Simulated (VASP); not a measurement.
# GaN (m.b) in VASP: single point with PBEsol+D4

Aim: the single point of GaN (m.b) with PBEsol+D4.

Program: VASP 6.6.1. These are calculated values, not measurements. Logs are shortened: lines on timing, memory, paths and dates and some standing lists are left out, and cuts for length are marked.

### Step 1. The cell of the first run

The cell holds a slab with vacuum, 2 atoms: a = 3.154 Å, b = 3.154 Å, c = 21.340 Å, α = 90.00°, β = 90.00°, γ = 120.00°.

### Step 2. Single point, PBEsol+D4

Contents of INCAR:

```
SYSTEM = GaN
  PREC = Accurate
  ENCUT = 520
  EDIFF = 1E-6
  ISMEAR = 0
  SIGMA = 0.04
  LREAL = .False.
  LASPH = .True.
  NELM = 120
  ALGO = Normal
  ISIF = 2
  LWAVE = .False.
  LCHARG = .True.
  LDIPOL = .True.
  IDIPOL = 3
  DIPOL = 0.5 0.5 0.642
  GGA = PS
  IVDW = 13
  LELF = .True.
  LVHAR = .True.
  LVACPOTAV = .True.
  NBANDS = 16
  GGA_COMPAT = .False.
  NELMDL = -8
```

Contents of KPOINTS:

```
regular mesh
0
Gamma
  12 12 1
  0 0 0
```

Contents of POSCAR:

```
GaN
1.0
    3.1541831904      0.0000000000      0.0000000000
   -1.5770915952      2.7316027710      0.0000000000
    0.0000000000      0.0000000000     21.3400000000
Ga N
1 1
Direct
    0.3333333333      0.6666666667      0.6413124213
    0.0000000000      0.0000000000      0.6425948268
```

Potentials or basis: VASP PAW PBE potentials, release 64 (Ga_d, N).

Run with:

```sh
> cat potpaw_PBE.64/Ga_d/POTCAR potpaw_PBE.64/N/POTCAR > POTCAR
> mpirun -np 1 vasp_std > vasp.out
```

OUTCAR:

```text
SYSTEM = GaN
   PREC = Accurate
   ENCUT = 520
   EDIFF = 1E-6
   ISMEAR = 0
   LREAL = .False.
   LASPH = .True.
   NELM = 120
   ISIF = 2
   GGA = PS
   IVDW = 13
   NELMDL = -8

 ion  position               nearest neighbor table
   1  0.333  0.667  0.641-   2 1.82   2 1.82   2 1.82
   2  0.000  0.000  0.643-   1 1.82   1 1.82   1 1.82

  LATTYP: Found a hexagonal cell.
 ALAT       =     3.1541831904
 C/A-ratio  =     6.7656184539

  Lattice vectors:

 A1 = (   3.1541831904,   0.0000000000,   0.0000000000)
 A2 = (  -1.5770915952,   2.7316027710,   0.0000000000)
 A3 = (   0.0000000000,   0.0000000000,  21.3400000000)

Analysis of symmetry for initial positions (statically):
=====================================================================
 Subroutine PRICEL returns:
 Original cell was already a primitive cell.

 Routine SETGRP: Setting up the symmetry group for a
 hexagonal supercell.

 Subroutine GETGRP returns: Found  6 space group operations
 (whereof  6 operations were pure point group operations)
 out of a pool of 24 trial point group operations.

The static configuration has the point symmetry C_3v.

Analysis of symmetry for dynamics (positions and initial velocities):
=====================================================================
 Subroutine PRICEL returns:
 Original cell was already a primitive cell.

 Routine SETGRP: Setting up the symmetry group for a
 hexagonal supercell.

 Subroutine GETGRP returns: Found  6 space group operations
 (whereof  6 operations were pure point group operations)
 out of a pool of 24 trial point group operations.

The dynamic configuration has the point symmetry C_3v.

 Subroutine INISYM returns: Found  6 space group operations
 (whereof  6 operations are pure point group operations),
 and found     1 'primitive' translations

----------------------------------------------------------------------------------------

                                     Primitive cell

  volume of cell :     183.8649

  direct lattice vectors                    reciprocal lattice vectors
     3.154183190  0.000000000  0.000000000     0.317039290  0.183042720  0.000000000
    -1.577091595  2.731602771  0.000000000     0.000000000  0.366085439  0.000000000
     0.000000000  0.000000000 21.340000000     0.000000000  0.000000000  0.046860356

  length of vectors
     3.154183190  3.154183190 21.340000000     0.366085439  0.366085439  0.046860356

  position of ions in fractional coordinates (direct lattice)
     0.333333333  0.666666667  0.641312421
     0.000000000  0.000000000  0.642594827

  ion indices of the primitive-cell ions
   primitive index   ion index
                 1           1
                 2           2

----------------------------------------------------------------------------------------

 KPOINTS: regular mesh

Automatic generation of k-mesh.
 Grid dimensions read from file:
 generate k-points for:   12   12    1

 Generating k-lattice:

  Cartesian coordinates                     Fractional coordinates (reciprocal lattice)
     0.026419941  0.015253560  0.000000000     0.083333333  0.000000000  0.000000000
     0.000000000  0.030507120  0.000000000     0.000000000  0.083333333  0.000000000
     0.000000000  0.000000000  0.046860356     0.000000000  0.000000000  1.000000000

  Length of vectors
     0.030507120  0.030507120  0.046860356

  Shift w.r.t. Gamma in fractional coordinates (k-lattice)
     0.000000000  0.000000000  0.000000000

 Subroutine IBZKPT returns following result:
 ===========================================

 Found     19 irreducible k-points:

 Following reciprocal coordinates:
            Coordinates               Weight
  0.000000  0.000000  0.000000      1.000000
  0.083333  0.000000  0.000000      6.000000
  0.166667  0.000000  0.000000      6.000000
  0.250000  0.000000  0.000000      6.000000
  0.333333  0.000000  0.000000      6.000000
  0.416667  0.000000  0.000000      6.000000
[... 11 lines left out ...]
  0.333333  0.250000  0.000000     12.000000
  0.333333  0.333333  0.000000      2.000000
   k-points           NKPTS =     19   k-points in BZ     NKDIM =     19   number of bands    NBANDS=     16
   number of dos      NEDOS =    301   number of ions     NIONS =      2
   total plane-waves  NPLWV =  92160
   dimension x,y,z NGX =    24 NGY =   24 NGZ =  160
   dimension x,y,z NGXF=    48 NGYF=   48 NGZF=  320
   ions per type =               1   1
   NGX,Y,Z   is equivalent  to a cutoff of  12.65, 12.65, 12.46 a.u.
   NGXF,Y,Z  is equivalent  to a cutoff of  25.30, 25.30, 24.93 a.u.
 SYSTEM =  GaN
   PREC   = accura    normal or accurate (medium, high low for compatibility)
   ISTART =      0    job   : 0-new  1-cont  2-samecut
   ICHARG =      2    charge: 1-file 2-atom 10-const
   ISPIN  =      1    spin polarized calculation?
   LNONCOLLINEAR =      F non collinear calculations
   LSORBIT =      F    spin-orbit coupling
   LASPH  =      T    aspherical Exc in radial PAW
   ENCUT  =  520.0 eV  38.22 Ry    6.18 a.u.   5.86  5.86 39.68*2*pi/ulx,y,z
   NELM   =    120;   NELMIN=  2; NELMDL= -8     # of ELM steps
   EDIFF  = 0.1E-05   stopping-criterion for ELM
   LREAL  =      F    real-space projection
   EDIFFG = 0.1E-04   stopping-criterion for IOM
   NSW    =      0    number of steps for IOM
   IBRION =     -1    ionic relax: 0-MD 1-quasi-New 2-CG
   NFREE  =      0    steps in history (QN), initial steepest desc. (CG)
   ISIF   =      2    stress and relaxation
   ISYM   =      2    0-nonsym 1-usesym 2-fastsym
   POTIM  = 0.5000    time-step for ionic-motion
   TEBEG  =    0.0;   TEEND  =   0.0 temperature during run
   PSTRESS=    0.0 pullay stress
   NELECT =      18.0000    total number of electrons
   NUPDOWN=      -1.0000    fix difference up-down
   EMIN   =  10.00;   EMAX   =-10.00  energy-range for DOS
   EFERMI =   0.00;   METHOD = LEGACY
   ISMEAR =     0;   SIGMA  =   0.04  broadening in eV -4-tet -1-fermi 0-gaus
   EFERMI_NEDOS =   21; number of points for ismear=-14 and -15
   IALGO  =     38    algorithm
   IMIX   =      4    mixing-type and parameters
     AMIX     =   0.40;   BMIX     =  1.00
     AMIX_MAG =   1.60;   BMIX_MAG =  1.00
  volume/ion in A,a.u.               =      91.93       620.39
  Fermi-wavevector in a.u.,A,eV,Ry     =   0.754512  1.425821  7.745634  0.569288
  Thomas-Fermi vector in A             =   1.852196
   LORBIT       =      0    0 simple, 1 ext, 2 COOP (PROOUT), +10 PAW based schemes
   GGA     = PS    functional components
   LHFCALC =     F    Hartree Fock is set to
   AEXX    =    0.0000 exact exchange contribution
   IVDW    =    13    specifies the selected vdW correction
   LEPSILON=     F    determine dielectric tensor
   LRPA    =     F    only Hartree local field effects (RPA)
 non-spin polarized calculation
 Gauss-broadening in eV      SIGMA  =   0.04
  energy-cutoff  :      520.00
  volume of cell :      183.86
 maximum number of plane-waves:      4994
 NGX is ok and might be reduce to    24
   NGX = 11   NGY = 11   NGZ = 79

 dipolmoment           0.000000      0.000000     -0.000000 electrons x Angstroem

 number of electron      18.0000009 magnetization

 dipolmoment           0.000000      0.000000      0.007973 electrons x Angstroem

 Free energy of the ion-electron system (eV)
  ---------------------------------------------------
  ext. energy  EPLUGINS =         0.00000000
  ---------------------------------------------------
  free energy    TOTEN  =       -12.24638491 eV

  energy without entropy =      -12.24638491  energy(sigma->0) =      -12.24638491

 E-fermi :  -3.9061     XC(G=0):  -2.1020

 val. band max:       -4.1180276778   @ k =   0.3333   0.3333   0.0000
 cond. band min:      -1.6297937708   @ k =   0.0000   0.0000   0.0000
 fundamental gap:      2.4882339071
 Fermi energy:        -3.9061218112

 k-point     1 :       0.0000    0.0000    0.0000
  band No.  band energies     occupation
      1     -19.5879      2.00000
      2     -17.4063      2.00000
      3     -17.4063      2.00000
      4     -17.0757      2.00000
      5     -17.0757      2.00000
      6     -16.4296      2.00000
[... 8 lines left out ...]
     15       3.0438      0.00000
     16       3.3934      0.00000

 k-point     2 :       0.0833    0.0000    0.0000
  band No.  band energies     occupation
      1     -19.5274      2.00000
      2     -17.4082      2.00000
      3     -17.3833      2.00000
      4     -17.0862      2.00000
      5     -17.0772      2.00000
      6     -16.3955      2.00000
[... 8 lines left out ...]
     15       3.2065      0.00000
     16       3.4642      0.00000

 k-point     3 :       0.1667    0.0000    0.0000
  band No.  band energies     occupation
      1     -19.3654      2.00000
      2     -17.4053      2.00000
      3     -17.3195      2.00000
      4     -17.1143      2.00000
      5     -17.0812      2.00000
      6     -16.2872      2.00000
[... 8 lines left out ...]
     15       3.6463      0.00000
     16       3.6781      0.00000

 k-point     4 :       0.2500    0.0000    0.0000
  band No.  band energies     occupation
      1     -19.1583      2.00000
      2     -17.3807      2.00000
      3     -17.2298      2.00000
      4     -17.1516      2.00000
      5     -17.0865      2.00000
      6     -16.0849      2.00000
[... 8 lines left out ...]
     15       4.0227      0.00000
     16       4.2167      0.00000
[... 229 lines left out ...]
 k-point    17 :       0.2500    0.2500    0.0000
  band No.  band energies     occupation
      1     -18.8086      2.00000
      2     -17.3405      2.00000
      3     -17.2005      2.00000
      4     -17.1214      2.00000
      5     -17.0584      2.00000
      6     -15.2194      2.00000
[... 8 lines left out ...]
     15       5.6866      0.00000
     16       5.7761      0.00000

 k-point    18 :       0.3333    0.2500    0.0000
  band No.  band energies     occupation
      1     -18.7555      2.00000
      2     -17.3236      2.00000
      3     -17.2050      2.00000
      4     -17.1313      2.00000
      5     -17.0459      2.00000
      6     -14.9357      2.00000
[... 8 lines left out ...]
     15       6.5787      0.00000
     16       6.6889      0.00000

 k-point    19 :       0.3333    0.3333    0.0000
  band No.  band energies     occupation
      1     -18.7333      2.00000
      2     -17.3244      2.00000
      3     -17.2019      2.00000
      4     -17.1396      2.00000
      5     -17.0461      2.00000
      6     -14.8167      2.00000
[... 8 lines left out ...]
     15       7.4066      0.00000
     16       7.7422      0.00000

------------------------ aborting loop because EDIFF is reached ----------------------------------------

  DFT-D4 for vdW energy calculation

  Edisp (eV):   -0.15442

  FORCE on cell =-STRESS in cart. coord.  units (eV):
  Direction    XX          YY          ZZ          XY          YZ          ZX
  --------------------------------------------------------------------------------------
  -------------------------------------------------------------------------------------
  Total       0.73503     0.73503    -0.01937    -0.00000     0.00000    -0.00000
  in kB       6.40498     6.40498    -0.16882    -0.00000     0.00000    -0.00000
  external pressure =        4.21 kB  Pullay stress =        0.00 kB

 VOLUME and BASIS-vectors are now :
 -----------------------------------------------------------------------------
  energy-cutoff  :      520.00
  volume of cell :      183.86
      direct lattice vectors                 reciprocal lattice vectors
     3.154183190  0.000000000  0.000000000     0.317039290  0.183042720  0.000000000
    -1.577091595  2.731602771  0.000000000     0.000000000  0.366085439  0.000000000
     0.000000000  0.000000000 21.340000000     0.000000000  0.000000000  0.046860356

 POSITION                                       TOTAL-FORCE (eV/Angst)
 -----------------------------------------------------------------------------------
     -0.00000      1.82107     13.68561        -0.000000     -0.000000      0.101000
      0.00000      0.00000     13.71297         0.000000      0.000000     -0.101000
 -----------------------------------------------------------------------------------
    total drift:                               -0.000005      0.000004      0.000415

  FREE ENERGIE OF THE ION-ELECTRON SYSTEM (eV)
  ---------------------------------------------------
  free  energy   TOTEN  =       -12.4008038508 eV

  energy  without entropy=      -12.4008038508  energy(sigma->0) =      -12.40080385

 vacuum level on the upper side and lower side of the slab         1.345         1.177
```

Wall time 3.2 min (1 thread of AMD EPYC 7R13 (Zen 3), shared host); peak memory 0.26 GiB.

Results:

```
Free energy                : -12.4008 eV
Largest force              : 0.101 eV/Å
Band gap on the k mesh     : 2.49 eV, indirect (least direct gap 2.67 eV)
Dispersion energy per atom : -0.077 eV
```

Forces in eV/Å, atoms in the order of the input:
```
Ga   0.000  0.000  0.101
N    0.000  0.000 -0.101
```

Caveat: the PAW data sets were made with another functional, which shifts forces and pressure a little.
